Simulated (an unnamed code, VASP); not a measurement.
**Two plane-wave programs on Al6H**

The input INCAR:

```
SYSTEM = Al6H
PREC = Accurate ; ENCUT = 520
EDIFF = 1E-6 ; ISMEAR = 0
SIGMA = 0.1 ; LREAL = .FALSE.
LASPH = .TRUE. ; NELM = 60
ALGO = Normal ; ISIF = 2
LWAVE = .FALSE. ; LCHARG = .TRUE.
LDIPOL = .TRUE. ; IDIPOL = 3
DIPOL = 0.5 0.5 0.298 ; GGA = PE
LELF = .TRUE. ; LVHAR = .TRUE.
LVACPOTAV = .TRUE. ; NBANDS = 32
```

Contents of KPOINTS:

```
Automatic mesh
0
G
  6 6 1
  0 0 0
```

The input POSCAR:

```
Al6H
1.0
    5.7143028096      0.0000000000      0.0000000000
   -2.8571514048      4.9487313980      0.0000000000
    0.0000000000      0.0000000000     22.6016424636
Al H
12 2
Direct
    0.3333333333      0.1666666667      0.1769782885
    0.3333333333      0.6666666667      0.1769782885
    0.8333333333      0.1666666667      0.1769782885
    0.8333333333      0.6666666667      0.1769782885
    0.1666666667      0.3333333333      0.2787817904
    0.1666666667      0.8333333333      0.2787817904
    0.6666666667      0.3333333333      0.2787817904
    0.6666666667      0.8333333333      0.2787817904
    0.0000000000      0.0000000000      0.3805759903
    0.0000000000      0.5000000000      0.3805759903
    0.5000000000      0.0000000000      0.3805759903
    0.5000000000      0.5000000000      0.3805759903
    0.2171633017      0.4343266034      0.4146443109
    0.2828366983      0.5656733966      0.4146443109
```

Input for the unnamed code:

```yaml
crystal:
  lattice:
    - [5.7143028096, 0.0, 0.0]
    - [-2.8571514048, 4.948731398, 0.0]
    - [0.0, 0.0, 22.6016424636]
  atoms:
    - { symbol: Al, position: [0.3333333333, 0.1666666667, 0.1769782885] }
    - { symbol: Al, position: [0.3333333333, 0.6666666667, 0.1769782885] }
    - { symbol: Al, position: [0.8333333333, 0.1666666667, 0.1769782885] }
    - { symbol: Al, position: [0.8333333333, 0.6666666667, 0.1769782885] }
    - { symbol: Al, position: [0.1666666667, 0.3333333333, 0.2787817904] }
    - { symbol: Al, position: [0.1666666667, 0.8333333333, 0.2787817904] }
    - { symbol: Al, position: [0.6666666667, 0.3333333333, 0.2787817904] }
    - { symbol: Al, position: [0.6666666667, 0.8333333333, 0.2787817904] }
    - { symbol: Al, position: [0.0, 0.0, 0.3805759903] }
    - { symbol: Al, position: [0.0, 0.5, 0.3805759903] }
    - { symbol: Al, position: [0.5, 0.0, 0.3805759903] }
    - { symbol: Al, position: [0.5, 0.5, 0.3805759903] }
    - { symbol: H, position: [0.2171633017, 0.4343266034, 0.4146443109] }
    - { symbol: H, position: [0.2828366983, 0.5656733966, 0.4146443109] }
basis:
  ecutwfc: 420
kpoints:
  mp_grid: { grid: [6, 6, 1] }
hamiltonian:
  xc: pbe
scf:
  occupations: { method: gaussian, width: 0.1 }
output:
  forces: true
  eigenvalues: true
efield:
  axis: 3
  dipole_correction: true
  ramp_width: 0.04
```

Alike in both runs: task single point; functional PBE; k mesh 6 × 6 × 1; occupations gaussian, width 0.1 eV; no spin polarisation.

|  | VASP | unnamed code |
| --- | --- | --- |
| version | VASP 6.6.1 | unnamed code |
| potentials or method | VASP PAW PBE potentials, release 64 (Al, H) | scalar-relativistic, plane waves, PAW |
| plane-wave cutoff (eV) | 520 | 420 |
| valence electrons in the cell | 38 | 38 |

The unnamed code gave:

```
gap on the k mesh at the Fermi level (eV)  : none
rms of the force components (eV/Å)         : 2.070
work function, face that differs most (eV) : 3.84
```

Question: Estimate VASP's values.

Answer: gap on the k mesh at the Fermi level (eV): none; rms of the force components (eV/Å): 2.081; work function, face that differs most (eV): 3.84.

Atom by atom the forces differ by 0.014 eV/Å (rms over components). A gap of «none» marks a metal or a gap that the smearing closes.

Time and hardware:

- unnamed code: 5.1 s of wall time on 4 threads of an Arm Neoverse V2, started by `dft run input.yaml --threads 4 --pin off --max-ram 12288MiB --backend cpu --events-out ev --progress --plain --runs-dir out`.

Each run was timed once on a host shared with other jobs, which can slow it. A time includes anything else that the run computed. The unnamed code was a development build.
